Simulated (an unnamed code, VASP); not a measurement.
Sn: VASP beside the unnamed code

```xyz
4
Lattice="3.3842 0.0000 0.0000 -1.6921 2.9308 0.0000 0.0000 0.0000 11.1893" Properties=species:S:1:pos:R:3 pbc="T T T"
Sn    3.3842    0.0000    0.0000
Sn    3.3842    0.0000    5.5947
Sn    0.0000    1.9539    2.7973
Sn    1.6921    0.9769    8.3920
```

Alike in both runs: task single point; functional LDA; k mesh 12 × 12 × 4; occupations fermi-dirac, width 0.1 eV; no spin polarisation.

```csv
,VASP,unnamed code
version,VASP 6.6.1,unnamed code
potentials or method,"VASP PAW LDA potentials, release 64 (Sn_d)","plane waves (420 eV) with PAW, scalar-relativistic"
plane-wave cutoff (eV),520,420
valence electrons in the cell,56,56
```

```csv
,VASP,unnamed code,unnamed code less VASP
pressure (GPa),-3.6,-3.6,+0.03
"traceless stress, the component that is largest in VASP (GPa)",-0.08,-0.08,-0.005
```

The unnamed code warns that its potentials were made for another functional, while VASP's fit it. LDA's correlation is that of Perdew and Zunger in VASP and of Perdew and Wang (1992) in the unnamed code.
